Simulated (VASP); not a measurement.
Here is a VASP 6.6.1 calculation.

INCAR

```
SYSTEM = Be2Co
PREC = Accurate ; ENCUT = 520
EDIFF = 1E-6 ; ISMEAR = 0
SIGMA = 0.1 ; LREAL = .False.
LASPH = .True. ; NELM = 60
ALGO = Fast ; ISIF = 2
LWAVE = .False. ; LCHARG = .True.
GGA = PE ; LELF = .True.
LVHAR = .True. ; NBANDS = 14
```

The input KPOINTS:

```
regular mesh
0
Gamma
  18 18 20
  0 0 0
```

Contents of POSCAR:

```
Be2Co
1.0
    3.5007457219      0.0000000000      0.0000000000
   -1.7503728610      3.0317347273      0.0000000000
    0.0000000000      0.0000000000      2.3907682497
Be Co
2 1
Direct
    0.3333333333      0.6666666667      0.5000000000
    0.6666666667      0.3333333333      0.5000000000
    0.0000000000      0.0000000000      0.0000000000
```

Potentials or basis: VASP PAW PBE potentials, release 64 (Be, Co).

Run with:

```sh
$ cat potpaw_PBE.64/Be/POTCAR potpaw_PBE.64/Co/POTCAR > POTCAR
$ mpirun -np 1 vasp_std > vasp.out
```

(1) Predict the pressure.

(2) Estimate the band gap on the k mesh.

Results:

(1) -0.2 GPa.

(2) zero (an odd number of electrons rules out a gap without spin polarisation).

Caveat: the run has no spin polarisation.

Timing: the PBE single point behind this (3 atoms in its input) took 5 min of wall time on one MPI rank of Intel Xeon 8259CL. The host was shared with other jobs.
